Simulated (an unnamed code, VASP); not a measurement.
SrCd: VASP beside the unnamed code

Contents of INCAR:

```
SYSTEM = SrCd
ALGO     = Normal         ! electronic algorithm
EDIFF    = 1E-8           ! SCF threshold, eV
ENCUT    = 520            ! plane-wave cutoff, eV
GGA      = CA             ! functional
ISIF     = 2              ! what is computed and relaxed
ISMEAR   = -1             ! smearing method
LASPH    = .True.         ! aspherical terms in the spheres
LCHARG   = .False.        ! write CHGCAR
LEFG     = .True.       
LREAL    = .False.        ! projectors in reciprocal space
LWAVE    = .False.        ! write WAVECAR
NBANDS   = 18             ! bands
NELM     = 100            ! most SCF steps
PREC     = Accurate       ! precision mode
SIGMA    = 0.08           ! smearing width, eV
```

File KPOINTS:

```
k-points
0
Gamma
  10 10 10
  0 0 0
```

Contents of POSCAR:

```
SrCd
1.0
    3.9761334187      0.0000000000      0.0000000000
    0.0000000000      3.9761334187      0.0000000000
    0.0000000000      0.0000000000      3.9761334187
Sr Cd
1 1
Direct
    0.5000000000      0.5000000000      0.5000000000
    0.0000000000      0.0000000000      0.0000000000
```

Input for the unnamed code:

```yaml
crystal:
  lattice:
    - [3.9761334187, 0.0, 0.0]
    - [0.0, 3.9761334187, 0.0]
    - [0.0, 0.0, 3.9761334187]
  atoms:
    - { symbol: Sr, position: [0.5, 0.5, 0.5] }
    - { symbol: Cd, position: [0.0, 0.0, 0.0] }
kpoints:
  mp_grid: { grid: [10, 10, 10] }
scf:
  occupations: { method: fermi_dirac, width: 0.08 }
hamiltonian:
  xc: lda
  pseudopotentials: { kind: all_electron, datasets: crystal }
output:
  forces: true
  stress: true
  eigenvalues: true
  efg: { contact_densities: true }
```

Change from the starting cell: volume scaled by 0.98, crystal datasets.

Alike in both runs: task electric field gradients; functional LDA; k mesh 10 × 10 × 10; occupations fermi-dirac, width 0.08 eV; no spin polarisation.

|  | VASP | unnamed code |
| --- | --- | --- |
| version | VASP 6.6.1 | unnamed code |
| potentials or method | VASP PAW LDA potentials, release 64 (Sr_sv, Cd), cutoff 520 eV | all-electron PAW with datasets made for the crystal, scalar-relativistic |

VASP gave:

| Property | Result |
| --- | --- |
| pressure (GPa) | -1.5 |

Question: Which values does the unnamed code return?

Answer: Pressure (GPa): -1.6.

LDA's correlation is that of Perdew and Zunger in VASP and of Perdew and Wang (1992) in the unnamed code. The unnamed code ran all-electron here, and VASP with PAW potentials.

Cost of the runs:

- unnamed code: 13 s of wall time on 1 thread of an Arm Neoverse N1, started by `dft run input.yaml --threads 1 --pin off --max-ram 3072MiB --backend cpu --events-out ev --progress --plain --runs-dir out`.

Each time is that of a single run on a host shared with other jobs, which can slow it. A run may also have computed things that aren't shown. The unnamed code was a development build. These times show the scale of the cost.
